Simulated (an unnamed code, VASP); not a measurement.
**Cu: VASP beside the unnamed code**

The input INCAR:

```
SYSTEM = Cu
PREC = Accurate
ENCUT = 520
EDIFF = 1E-7
ISMEAR = 0
SIGMA = 0.15
LREAL = .FALSE.
LASPH = .TRUE.
NELM = 60
ALGO = Fast
ISIF = 2
LWAVE = .FALSE.
LCHARG = .FALSE.
GGA = CA
NBANDS = 18
```

KPOINTS

```
Automatic mesh
0
G
  20 20 12
  0 0 0
```

The input POSCAR:

```
Cu
1.0
   -1.4273957350      1.4273957350      1.3410790631
    1.4273957350     -1.4273957350      1.3410790631
    2.8547914700      2.8547914700      0.0000000000
Cu
2
Direct
   -0.0405270662     -0.0405270662      0.0000000000
    0.5405270662      0.5405270662      0.5000000000
```

Input for the unnamed code:

```yaml
crystal:
  lattice:
    - [-1.427395735, 1.427395735, 1.3410790631]
    - [1.427395735, -1.427395735, 1.3410790631]
    - [2.85479147, 2.85479147, 0.0]
  atoms:
    - { symbol: Cu, position: [-0.0405270662, -0.0405270662, 0.0] }
    - { symbol: Cu, position: [0.5405270662, 0.5405270662, 0.5] }
basis:
  ecutwfc: 520.0
kpoints:
  mp_grid: { grid: [20, 20, 12] }
hamiltonian:
  xc: lda
  pseudopotentials: { kind: paw, paw: { folder: soft_1 } }
scf:
  occupations: { method: gaussian, width: 0.15 }
output:
  forces: true
  stress: true
  eigenvalues: true
```

Change from the starting cell: mode 1 frozen in at +0.000 Å and mode 5 at -0.109 Å (largest displacements).

Alike in both runs: task single point; functional LDA; k mesh 20 × 20 × 12; occupations gaussian, width 0.15 eV; no spin polarisation.

|  | VASP | unnamed code |
| --- | --- | --- |
| version | VASP 6.6.1 | unnamed code |
| potentials or method | VASP PAW LDA potentials, release 64 (Cu), cutoff 520 eV | scalar-relativistic, plane waves, PAW |
| valence electrons in the cell | 22 | 38 |

```csv
,VASP,unnamed code,unnamed code less VASP
gap on the k mesh at the Fermi level (eV),none,none,-
pressure (GPa),2.7,1.8,-0.92
"traceless stress, the component that is largest in VASP (GPa)",2.74,2.77,+0.036
rms of the force components (eV/Å),0.436,0.435,-0.0011
```

LDA's correlation is that of Perdew and Zunger in VASP and of Perdew and Wang (1992) in the unnamed code. Atom by atom the forces differ by 0.001 eV/Å (rms over components). A gap of «none» marks a metal or a gap that the smearing closes. VASP's potentials hold 22 valence electrons a cell and the unnamed code's 38, so a difference there can come from the potentials and not from the codes.

How long it took:

|  | VASP | unnamed code |
| --- | --- | --- |
| wall time | not given | 18 s |
| run on | 1 core | 2 threads |
| processor | Intel Xeon Platinum 8488C (Sapphire Rapids) | Arm Neoverse V1 |
| launch command | `mpirun -np 1 vasp_std > vasp.out` | `dft run input.yaml --threads 2 --pin off --max-ram 4096MiB --backend cpu --events-out ev --progress --plain --runs-dir out` |

Each run was timed once on a host shared with other jobs, which can slow it. A run may also have computed things that aren't shown. The unnamed code was a development build.
